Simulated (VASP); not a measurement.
# Be3Te2S in VASP: further runs, part 2 of 2

VASP 6.6.1. Earlier steps stand in the parts before.

### Step 4. Relaxation of cell and atoms, PBE

This run uses another cell than the first one, of 19.99 Å³/atom.

File INCAR:

```
SYSTEM = Be3Te2S
ALGO = Normal
EDIFF = 1E-7
EDIFFG = -0.08
ENCUT = 600
GGA = PE
GGA_COMPAT = .False.
IBRION = 2
ISIF = 3
ISMEAR = 0
LASPH = .True.
LCHARG = .False.
LREAL = .False.
LWAVE = .False.
NELM = 120
NELMIN = 4
NSW = 36
PREC = Accurate
SIGMA = 0.15
```

File KPOINTS:

```
k-points
0
Gamma
  3 3 2
  0 0 0
```

File POSCAR:

```
Be3Te2S
1.0
    4.3773450100      0.0000000000      0.0000000000
   -2.1886725000      3.7908919800      0.0000000000
    0.0000000000      0.0000000000      7.2291524800
Be Te S
3 2 1
Direct
    0.0000000000      0.0000000000      0.2122535400
    0.0000000000      0.0000000000      0.7877464600
    0.0000000000      0.0000000000      0.0000000000
    0.3333333300      0.6666666700      0.0000000000
    0.6666666700      0.3333333300      0.0000000000
    0.0000000000      0.0000000000      0.5000000000
```

Potentials or basis: VASP PAW PBE potentials, release 64 (Be, Te, S).

Launch:

```sh
$ cat potpaw_PBE.64/Be/POTCAR potpaw_PBE.64/Te/POTCAR potpaw_PBE.64/S/POTCAR > POTCAR
$ mpirun -np 1 vasp_std > vasp.out
```

OUTCAR:

```text
SYSTEM = Be3Te2S
   EDIFF = 1E-7
   EDIFFG = -0.08
   ENCUT = 600
   GGA = PE
   IBRION = 2
   ISIF = 3
   ISMEAR = 0
   LASPH = .True.
   LREAL = .False.
   NELM = 120
   NELMIN = 4
   NSW = 36
   PREC = Accurate

 ion  position               nearest neighbor table
   1  0.000  0.000  0.212-   3 1.53   6 2.08   5 2.96   4 2.96   4 2.96   5 2.96   5 2.96   4 2.96

   2  0.000  0.000  0.788-   3 1.53   6 2.08   5 2.96   4 2.96   4 2.96   5 2.96   5 2.96   4 2.96

   3  0.000  0.000  0.000-   1 1.53   2 1.53   4 2.53   5 2.53   4 2.53   5 2.53   5 2.53   4 2.53

   4  0.333  0.667  0.000-   3 2.53   5 2.53   5 2.53   3 2.53   3 2.53   5 2.53   1 2.96   2 2.96
                             1 2.96   2 2.96   1 2.96   2 2.96
   5  0.667  0.333  0.000-   3 2.53   4 2.53   4 2.53   3 2.53   3 2.53   4 2.53   1 2.96   2 2.96
                             2 2.96   1 2.96   2 2.96   1 2.96
   6  0.000  0.000  0.500-   1 2.08   2 2.08

  LATTYP: Found a hexagonal cell.
 ALAT       =     4.3773450100
 C/A-ratio  =     1.6514925060

  Lattice vectors:

 A1 = (   4.3773450100,   0.0000000000,   0.0000000000)
 A2 = (  -2.1886725000,   3.7908919800,   0.0000000000)
 A3 = (   0.0000000000,   0.0000000000,   7.2291524800)

Analysis of symmetry for initial positions (statically):
=====================================================================
 Subroutine PRICEL returns:
 Original cell was already a primitive cell.

 Routine SETGRP: Setting up the symmetry group for a
 hexagonal supercell.

 Subroutine GETGRP returns: Found 24 space group operations
 (whereof 24 operations were pure point group operations)
 out of a pool of 24 trial point group operations.

The static configuration has the point symmetry D_6h.

Analysis of symmetry for dynamics (positions and initial velocities):
=====================================================================
 Subroutine PRICEL returns:
 Original cell was already a primitive cell.

 Routine SETGRP: Setting up the symmetry group for a
 hexagonal supercell.

[... 95 lines left out ...]
   EDIFFG = -.8E-01   stopping-criterion for IOM
   NSW    =     36    number of steps for IOM
   IBRION =      2    ionic relax: 0-MD 1-quasi-New 2-CG
   NFREE  =      1    steps in history (QN), initial steepest desc. (CG)
   ISIF   =      3    stress and relaxation
   ISYM   =      2    0-nonsym 1-usesym 2-fastsym
   POTIM  = 0.5000    time-step for ionic-motion
   TEBEG  =    0.0;   TEEND  =   0.0 temperature during run
   PSTRESS=    0.0 pullay stress
   NELECT =      24.0000    total number of electrons
   NUPDOWN=      -1.0000    fix difference up-down
   EMIN   =  10.00;   EMAX   =-10.00  energy-range for DOS
   EFERMI =   0.00;   METHOD = LEGACY
   ISMEAR =     0;   SIGMA  =   0.15  broadening in eV -4-tet -1-fermi 0-gaus
   EFERMI_NEDOS =   21; number of points for ismear=-14 and -15
   IALGO  =     38    algorithm
   IMIX   =      4    mixing-type and parameters
     AMIX     =   0.40;   BMIX     =  1.00
     AMIX_MAG =   1.60;   BMIX_MAG =  1.00
  volume/ion in A,a.u.               =      19.99       134.92
  Fermi-wavevector in a.u.,A,eV,Ry     =   0.957485  1.809385 12.473520  0.916778
  Thomas-Fermi vector in A             =   2.086507
   LORBIT       =      0    0 simple, 1 ext, 2 COOP (PROOUT), +10 PAW based schemes
   GGA     = PE    functional components
   LHFCALC =     F    Hartree Fock is set to
   AEXX    =    0.0000 exact exchange contribution
   IVDW    =     0    specifies the selected vdW correction
   LEPSILON=     F    determine dielectric tensor
   LRPA    =     F    only Hartree local field effects (RPA)
 conjugate gradient relaxation of ions
 non-spin polarized calculation
 Gauss-broadening in eV      SIGMA  =   0.15
  energy-cutoff  :      600.00
  volume of cell :      119.96
 maximum number of plane-waves:      4024
 NGX is ok and might be reduce to    36

--------------------------------------- Ionic step        1  -------------------------------------------

 number of electron      24.0000000 magnetization

 Free energy of the ion-electron system (eV)
  ---------------------------------------------------
  ext. energy  EPLUGINS =         0.00000000
  ---------------------------------------------------
  free energy    TOTEN  =        -9.72184723 eV

  energy without entropy =       -9.61530906  energy(sigma->0) =       -9.66857815

 E-fermi :   4.6133     XC(G=0):  -8.7560

 val. band max:        4.6070184962   @ k =   0.3333   0.0000   0.5000
 cond. band min:       4.6328985173   @ k =   0.3333   0.0000   0.5000
 fundamental gap:      0.0258800211
 Fermi energy:         4.6133012969

 k-point     1 :       0.0000    0.0000    0.0000
  band No.  band energies     occupation
      1     -11.7097      2.00000
      2      -6.7113      2.00000
      3      -2.2924      2.00000
      4      -2.1844      2.00000
      5      -1.3175      2.00000
      6      -1.3175      2.00000
[... 342 lines left out ...]
--------------------------------------- Ionic step        7  -------------------------------------------

 number of electron      23.9999999 magnetization

 Free energy of the ion-electron system (eV)
  ---------------------------------------------------
  ext. energy  EPLUGINS =         0.00000000
  ---------------------------------------------------
  free energy    TOTEN  =       -18.46298173 eV

  energy without entropy =      -18.41366537  energy(sigma->0) =      -18.43832355

 E-fermi :   1.2859     XC(G=0):  -7.1470

 val. band max:        1.2691074924   @ k =   0.3333   0.0000   0.0000
 cond. band min:       1.7420066630   @ k =   0.3333   0.0000   0.5000
 fundamental gap:      0.4728991706
 Fermi energy:         1.2859387976

 k-point     1 :       0.0000    0.0000    0.0000
  band No.  band energies     occupation
      1     -11.4098      2.00000
      2     -10.8052      2.00000
      3      -7.4357      2.00000
      4      -3.6914      2.00000
      5      -2.5768      2.00000
      6      -2.5768      2.00000
[... 136 lines left out ...]
  FREE ENERGIE OF THE ION-ELECTRON SYSTEM (eV)
  ---------------------------------------------------
  free  energy   TOTEN  =       -18.4629817323 eV

  energy  without entropy=      -18.4136653703  energy(sigma->0) =      -18.43832355

 reached required accuracy - stopping structural energy minimisation
```

OSZICAR:

```text
N       E                     dE             d eps       ncg     rms          rms(c)
DAV:   1     0.132515687128E+03    0.13252E+03   -0.10478E+04   192   0.138E+03
DAV:   2    -0.318239563286E+01   -0.13570E+03   -0.13403E+03   240   0.218E+02
DAV:   3    -0.138249742154E+02   -0.10643E+02   -0.10565E+02   256   0.688E+01
[... 84 lines left out ...]
DAV:   3    -0.184629926791E+02    0.59661E-04   -0.11418E-04   224   0.571E-02    0.238E-02
DAV:   4    -0.184629820386E+02    0.10641E-04   -0.58550E-05   224   0.380E-02    0.244E-02
DAV:   5    -0.184629813684E+02    0.67021E-06   -0.61777E-06   232   0.133E-02    0.811E-03
DAV:   6    -0.184629816554E+02   -0.28703E-06   -0.17790E-06   256   0.660E-03    0.248E-03
DAV:   7    -0.184629817323E+02   -0.76918E-07   -0.37516E-07   200   0.309E-03
   7 F= -.18462982E+02 E0= -.18438324E+02  d E =-.477188E-03
```

Run time: 2.4 min. Hardware: 1 thread of AMD EPYC (Zen 3), shared host; peak memory 0.25 GiB.

What came out:

```yaml
Free_energy: -18.4630 eV
Relaxed_volume: 31.11 Å³/atom
Relaxed_cell: a = 5.236 Å, b = 5.236 Å, c = 7.863 Å, α = 90.00°, β = 90.00°, γ = 120.00°
Space_group_after_relaxing_to_0.1_Å: P6/mmm (No. 191)
Energy_gained_by_relaxing: 1456.9 meV/atom
Ionic_steps: 7
Pressure_after_relaxing: -0.1 GPa
Largest_force_after_relaxing: 0.039 eV/Å
Band_gap_on_the_k_mesh: zero (bands 12 and 13 overlap by 0.76 eV)
```

Forces in eV/Å, atoms in the order of the input:
```
Be   0.000  0.000  0.039
Be   0.000  0.000 -0.039
Be   0.000  0.000  0.000
Te   0.000  0.000  0.000
Te   0.000  0.000  0.000
S    0.000  0.000  0.000
```

The path:
```csv
step,energy change (eV),largest force (eV/Å),pressure (GPa),volume (Å³)
1,0.0000,10.3746,36.39,119.96
2,-8.1055,2.5858,-1.89,216.45
3,-8.7326,0.0451,0.30,183.86
4,-8.7354,0.1784,-0.02,186.40
5,-8.7405,0.1202,-0.02,186.70
6,-8.7407,0.1095,-0.02,186.75
7,-8.7411,0.0387,-0.09,186.66
```

Final structure:
```
Be Te S
1.0
     5.23559    0.00000    0.00000
    -2.61779    4.53415    0.00000
     0.00000    0.00000    7.86290
Be Te S
3 2 1
Direct
  0.00000 0.00000 0.26306
  0.00000 0.00000 0.73694
  0.00000 0.00000 0.00000
  0.33333 0.66667 0.00000
  0.66667 0.33333 0.00000
  0.00000 0.00000 0.50000
```

Caveat: the k points lie up to 0.46 Å⁻¹ apart in the final cell, too coarse for converged energies and pressures of a metal; the volume moved by over 15 % at a fixed basis, so the end points are rough; semilocal functionals underestimate gaps, and a narrow one can read as zero; spin-orbit coupling is left out, which moves the levels of the heavy elements; the relaxation stopped at a loose force limit of 0.08 eV/Å, so its end isn't a converged minimum.

### Step 5. Relaxation of cell and atoms, PBE

This run uses another cell than the first one, of 22.53 Å³/atom.

File INCAR:

```
SYSTEM = Be3Te2S
PREC     = Accurate       ! precision mode
ENCUT    = 600            ! plane-wave cutoff, eV
EDIFF    = 1E-7           ! SCF threshold, eV
ISMEAR   = 0              ! smearing method
SIGMA    = 0.15           ! smearing width, eV
LREAL    = .False.        ! projectors in reciprocal space
LASPH    = .True.         ! aspherical terms in the spheres
NELM     = 120            ! most SCF steps
ALGO     = Normal         ! electronic algorithm
ISIF     = 3              ! what is computed and relaxed
LWAVE    = .False.        ! write WAVECAR
LCHARG   = .False.        ! write CHGCAR
GGA      = PE             ! functional
IBRION   = 2              ! ionic algorithm
NSW      = 36             ! ionic steps
EDIFFG   = -0.08          ! ionic threshold
GGA_COMPAT= .False.      
NELMIN   = 4
```

File KPOINTS:

```
regular mesh
0
Gamma
  3 3 2
  0 0 0
```

File POSCAR:

```
Be3Te2S
1.0
    4.5633918600      0.0000000000      0.0000000000
   -2.2816959300      3.9520132800      0.0000000000
    0.0000000000      0.0000000000      7.4956943500
Be Te S
3 2 1
Direct
    0.3333333300      0.6666666700      0.5000000000
    0.6666666700      0.3333333300      0.5000000000
    0.0000000000      0.0000000000      0.0000000000
    0.0000000000      0.0000000000      0.7616496800
    0.0000000000      0.0000000000      0.2383503200
    0.0000000000      0.0000000000      0.5000000000
```

Launch:

```sh
$ cat potpaw_PBE.64/Be/POTCAR potpaw_PBE.64/Te/POTCAR potpaw_PBE.64/S/POTCAR > POTCAR
$ mpirun -np 1 vasp_std > vasp.out
```

Wall time 7.1 min (1 thread of Intel Xeon 8481C, shared host); peak memory 0.29 GiB.

The run converged. Its results:

| Quantity | Value |
| --- | --- |
| Free energy | -18.9490 eV |
| Relaxed volume | 27.50 Å³/atom |
| Relaxed cell | a = 3.846 Å, b = 3.846 Å, c = 12.883 Å, α = 90.00°, β = 90.00°, γ = 120.00° |
| Space group after relaxing (to 0.1 Å) | P6/mmm (No. 191) |
| Energy gained by relaxing | 2574.9 meV/atom |
| Ionic steps | 17 |
| Pressure after relaxing | -0.1 GPa |
| Largest force after relaxing | 0.049 eV/Å |
| Band gap on the k mesh | zero (bands 12 and 13 overlap by 0.37 eV) |

Forces in eV/Å, atoms in the order of the input:
```
Be   0.000  0.000  0.000
Be   0.000  0.000  0.000
Be   0.000  0.000  0.000
Te   0.000  0.000  0.049
Te   0.000  0.000 -0.049
S    0.000  0.000  0.000
```

The path:
| step | energy change (eV) | largest force (eV/Å) | pressure (GPa) | volume (Å³) |
| --- | --- | --- | --- | --- |
| 1 | 0.0000 | 6.9827 | 38.00 | 135.18 |
| 2 | -12.6747 | 2.1470 | -7.20 | 231.39 |
| 3 | -12.9800 | 0.0701 | -2.59 | 183.10 |
| 4 | -13.5329 | 1.4148 | -6.33 | 207.39 |
| 5 | -13.5797 | 1.1023 | -5.68 | 200.78 |
| 6 | -13.5740 | 1.0202 | -5.48 | 199.18 |
| 7 | -14.8150 | 0.6220 | -3.58 | 171.98 |
| 8 | -15.2898 | 0.3138 | -0.39 | 153.35 |
| 9 | -15.3167 | 0.1963 | 1.06 | 147.03 |
| 10 | -15.3175 | 0.2143 | 0.89 | 148.00 |
| 11 | -15.3487 | 0.4601 | 0.34 | 150.08 |
| 12 | -15.3535 | 0.6011 | 0.05 | 151.35 |
| 13 | -15.3780 | 0.4963 | 0.07 | 152.71 |
| 14 | -15.4266 | 0.1590 | 0.21 | 156.74 |
| 15 | -15.4105 | 0.6914 | 0.77 | 164.89 |
| 16 | -15.4382 | 0.1970 | 0.45 | 160.10 |
| 17 | -15.4491 | 0.0486 | -0.14 | 165.01 |

Final structure:
```
Be Te S
1.0
     3.84586    0.00000    0.00000
    -1.92293    3.33061    0.00000
     0.00000    0.00000   12.88251
Be Te S
3 2 1
Direct
  0.33333 0.66667 0.50000
  0.66667 0.33333 0.50000
  0.00000 0.00000 0.00000
  0.00000 0.00000 0.82712
  0.00000 0.00000 0.17288
  0.00000 0.00000 0.50000
```

Levels at points of the mesh, in eV from the Fermi level:
| k point | band 10 | band 11 | band 12 | band 13 | band 14 | band 15 |
| --- | --- | --- | --- | --- | --- | --- |
| (0.00, 0.00, 0.00) | -0.13 | -0.13 | 0.45 | 0.45 | 0.94 | 0.94 |
| (0.00, 0.00, 0.50) | -0.13 | -0.13 | 0.45 | 0.45 | 0.94 | 0.94 |

Caveat: the k points lie up to 0.63 Å⁻¹ apart in the final cell; the volume moved by over 15 % at a fixed basis, so the end points are rough; semilocal functionals underestimate gaps, and a narrow one can read as zero; spin-orbit coupling is left out, which moves the levels of the heavy elements; this functional lacks dispersion, which binds layers or chains, so the pressure and a relaxed spacing across them are unreliable; the relaxation stopped at a loose force limit of 0.08 eV/Å, so its end isn't a converged minimum.

### Step 6. Single point, PBE

This run uses another cell than the first one, of 20.35 Å³/atom.

File INCAR:

```
SYSTEM = Be3Te2S
PREC     = Accurate       ! precision mode
ENCUT    = 600            ! plane-wave cutoff, eV
EDIFF    = 1E-6           ! SCF threshold, eV
ISMEAR   = 0              ! smearing method
SIGMA    = 0.15           ! smearing width, eV
LREAL    = .False.        ! projectors in reciprocal space
LASPH    = .True.         ! aspherical terms in the spheres
NELM     = 120            ! most SCF steps
ALGO     = Normal         ! electronic algorithm
ISIF     = 2              ! what is computed and relaxed
LWAVE    = .False.        ! write WAVECAR
LCHARG   = .False.        ! write CHGCAR
GGA      = PE             ! functional
NBANDS   = 21             ! bands
GGA_COMPAT= .False.
```

File KPOINTS:

```
regular mesh
0
Gamma
  3 3 3
  0 0 0
```

File POSCAR:

```
Be3Te2S
1.0
    6.3569074095     -0.0000000031      0.0000000000
   -3.1784537020      5.5052433077      0.0000000000
    0.0000000000      0.0000000000      3.4880873658
Be Te S
3 2 1
Direct
    0.0000000000      0.5000000000      0.5000000000
    0.5000000000      0.5000000000      0.5000000000
    0.5000000000      0.0000000000      0.5000000000
    0.6666666667      0.3333333333      0.0000000000
    0.3333333333      0.6666666667      0.0000000000
    0.0000000000      0.0000000000      0.0000000000
```

Potentials or basis: VASP PAW PBE potentials, release 64 (Be, Te, S).

Launch:

```sh
$ cat potpaw_PBE.64/Be/POTCAR potpaw_PBE.64/Te/POTCAR potpaw_PBE.64/S/POTCAR > POTCAR
$ mpirun -np 1 vasp_std > vasp.out
```

It took 20 s on 1 thread of Intel Xeon 8481C, shared host; peak memory 0.27 GiB.

It converged, with:

```yaml
Free_energy: -16.8343 eV
Pressure: 0.5 GPa
Band_gap_on_the_k_mesh: zero (bands 12 and 13 overlap by 0.75 eV)
```

Stress tensor (GPa, compression positive):
```
 0.74  0.00  0.00
 0.00  0.74  0.00
 0.00  0.00 -0.13
```

Levels at points of the mesh, in eV from the Fermi level:
```csv
k point,band 7,band 8,band 9,band 10,band 11,band 12,band 13,band 14,band 15,band 16
"(0.00, 0.00, 0.00)",-4.13,-2.22,-0.47,-0.47,0.19,0.46,1.66,3.43,3.43,3.47
```

Caveat: the k points lie up to 0.60 Å⁻¹ apart, too coarse for converged energies and pressures of a metal; semilocal functionals underestimate gaps, and a narrow one can read as zero; spin-orbit coupling is left out, which moves the levels of the heavy elements.

### Step 7. The runs side by side

```tsv
task	cell	k mesh	gap on the mesh (eV)	pressure (GPa)	relaxed volume (Å³/atom)	largest force (eV/Å)
single point	a = 5.214, b = 5.214, c = 7.852 Å, angles 90.0, 90.0, 120.0°, 6 atoms, atomic positions A	3 × 3 × 2	none	0.2	-	0.01
relaxation of cell and atoms	relaxed from a = 6.070, b = 6.070, c = 3.466 Å, angles 90.2, 90.2, 119.9°, 6 atoms, atomic positions B	2 × 2 × 4	none	-0.1	20.76	0.02
relaxation of cell and atoms	relaxed from a = 4.377, b = 4.377, c = 7.229 Å, angles 90.0, 90.0, 120.0°, 6 atoms, atomic positions C	3 × 3 × 2	none	-0.1	31.11	0.04
relaxation of cell and atoms	relaxed from a = 4.563, b = 4.563, c = 7.496 Å, angles 90.0, 90.0, 120.0°, 6 atoms, atomic positions D	3 × 3 × 2	none	-0.1	27.50	0.05
single point	a = 6.357, b = 6.357, c = 3.488 Å, angles 90.0, 90.0, 120.0°, 6 atoms, atomic positions E	3 × 3 × 3	none	0.5	-	-
```

Alike in all rows: level PBE; potentials or basis VASP PAW PBE potentials, release 64 (Be, Te, S); no spin polarisation; cutoff (eV) 600; smearing gaussian 0.15 eV.

Caveats: all runs use coarse meshes; spin-orbit coupling is left out, which moves the levels of the heavy elements; semilocal functionals underestimate gaps, and a narrow one can read as zero (at least some runs); the volume moved by over 15 % at a fixed basis, so the end points are rough (at least some runs); the relaxation stopped at a loose force limit of 0.08 eV/Å, so its end isn't a converged minimum (at least some runs); this functional lacks dispersion, which binds layers or chains, so the pressure and a relaxed spacing across them are unreliable (at least some runs).

Total energies depend on the potentials used, so only differences within one code and one set of settings carry meaning.

The gap in the log of VASP goes by the Fermi energy; the results here count the filled bands.